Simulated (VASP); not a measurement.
Wanted: the native input for a VASP 6.6.1 run.

```
Task                   : single point
Functional             : PBEsol
Potentials or basis    : VASP PAW PBE potentials, release 64 (Re)
Cutoff                 : 520 eV
k mesh                 : 18 × 18 × 10
Occupations            : gaussian, width 0.15 eV
Spin                   : no spin polarisation
Dipole correction      : no
Further INCAR settings : ALGO = Fast; EDIFF = 1e-06; NBANDS = 14
```

The structure of Re lies in POSCAR:

```
Re
1.0
    2.7502953086      0.0000000000     -0.1512662420
   -1.3751476543      2.3818256051      0.0756331210
   -0.2443809628      0.0000000000      4.4432902328
Re
2
Direct
    0.3333333333      0.6666666667      0.2500000000
    0.6666666667      0.3333333333      0.7500000000
```

This cell differs from its parent crystal: engineering shear strain xz -0.1100, engineering shear strain yz +0.0000.

These files were run (other wordings do the same):

INCAR

```
  PREC = Accurate
  ENCUT = 520
  EDIFF = 1E-6
  ISMEAR = 0
  SIGMA = 0.15
  LREAL = False
  LASPH = True
  NELM = 80
  ALGO = Fast
  ISIF = 2
  LWAVE = False
  LCHARG = False
  GGA = PS
  NBANDS = 14
```

KPOINTS

```
Automatic mesh
0
Gamma
  18 18 10
```

Potentials or basis: VASP PAW PBE potentials, release 64 (Re).

Run with:

```bash
$ cat potpaw_PBE.64/Re/POTCAR > POTCAR
$ mpirun -np 1 vasp_std > vasp.out
```

Results of the run:

```yaml
Pressure: 3.5 GPa
Largest_force: 0.107 eV/Å
Band_gap_on_the_k_mesh: zero (bands 7 and 8 overlap by 3.08 eV)
```

Caveat: the cell differs from its parent crystal (engineering shear strain xz -0.1100, engineering shear strain yz +0.0000); the cell stands under pressure; the PAW data sets were made with another functional, which shifts forces and pressure a little; spin-orbit coupling is left out, which moves the levels of the heavy elements.

Run time: 8.9 min on 1 thread of Oxide Virtual Turin-like Processor (shared host), peak memory 0.36 GiB.
